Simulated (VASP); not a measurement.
A run of VASP 6.6.1:

POSCAR

```
NiO2
1.0
    2.7762368349      0.0000000000      0.0000000000
   -1.3881184174      2.4042916259      0.0000000000
    0.0000000000      0.0000000000      4.6069963193
Ni O
1 2
Direct
    0.0000000000      0.0000000000      0.5000000000
    0.6666666667      0.3333333333      0.7038965614
    0.3333333333      0.6666666667      0.2961034386
```

INCAR.step1

```
SYSTEM = NiO2
  PREC = Accurate
  ENCUT = 770
  ISMEAR = 0
  SIGMA = 0.02
  LREAL = .FALSE.
  LASPH = .TRUE.
  NELM = 120
  NBANDS = 22
  GGA = PE
  ALGO = Normal
  EDIFF = 1E-5
  LWAVE = .TRUE.
  LCHARG = .FALSE.
  GGA_COMPAT = .FALSE.
```

The input INCAR.step2:

```
SYSTEM = NiO2
  PREC = Accurate
  ENCUT = 770
  EDIFF = 1E-6
  ISMEAR = 0
  SIGMA = 0.02
  LREAL = .FALSE.
  LASPH = .TRUE.
  NELM = 120
  ALGO = Normal
  ISIF = 2
  LWAVE = .FALSE.
  LCHARG = .TRUE.
  METAGGA = R2SCAN
  LMIXTAU = .TRUE.
  LELF = .TRUE.
  LVHAR = .TRUE.
  NBANDS = 22
  ISTART = 1
  GGA_COMPAT = .FALSE.
```

The input KPOINTS:

```
regular mesh
0
G
  12 12 6
  0 0 0
```

Potentials or basis: VASP PAW PBE potentials, release 64 (Ni_sv_GW, O).

Launch:

```sh
$ cat potpaw_PBE.64/Ni_sv_GW/POTCAR potpaw_PBE.64/O/POTCAR > POTCAR
$ cp INCAR.step1 INCAR
$ mpirun -np 1 vasp_std > vasp.out
$ cp INCAR.step2 INCAR
$ mpirun -np 1 vasp_std > vasp.out
```

Hardware: 1 thread of Intel(R) Xeon(R) 6975P-C (Granite Rapids) (shared host).

Q: How long does it take, and how much memory?

A: It took 4.5 min on 1 thread of Intel(R) Xeon(R) 6975P-C (Granite Rapids) (shared host), peak memory 0.28 GiB. Counts: k points 100.
